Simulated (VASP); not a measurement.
Crystal: Co.

```
Co
1.0
     2.50740    0.00000    0.00000
    -1.25370    2.17147    0.00000
     0.00000    0.00000    4.06990
Co
2
Direct
  0.33333 0.66667 0.25000
  0.66667 0.33333 0.75000
```

Base run:

```yaml
Program: VASP 6.6.1
Functional: PBEsol
Potentials_or_basis: VASP PAW PBE potentials, release 64 (Co)
Cutoff: 520 eV
k_mesh: 15 × 15 × 8
Occupations: fermi-dirac, width 0.1 eV
Spin: collinear spin, antiferromagnetic start
Starting_moments: "[2.5, -2.5] μB"
```

Its results: band gap on the k mesh zero (filled and empty bands overlap); pressure -20.7 GPa.

Problem. The run is repeated on the same cell with these changes: spin from collinear spin, antiferromagnetic start to no spin polarisation; further incar settings from ALGO = Normal; EDIFF = 1e-07; NBANDS = 20 to ALGO = Normal; EDIFF = 1e-07; NBANDS = 16. What comes out?

Solution. Band gap on the k mesh zero (bands 9 and 10 overlap by 1.39 eV); pressure -24.3 GPa.

Caveats: the cell stands under tension; the PAW data sets were made with another functional, which shifts forces and pressure a little; the antiferromagnetic order is the one typed at the start, and another may lie lower (at least some runs).

Cost: of two timed runs behind this (PBEsol single point; inputs of 2 atoms), the shorter took 18 s of wall time and the longer 62 s, on one MPI rank of Intel Xeon 6975P-C (Granite Rapids). Launch command: `mpirun -np 1 vasp_std > vasp.out`. The hosts were shared, so the times are rough.
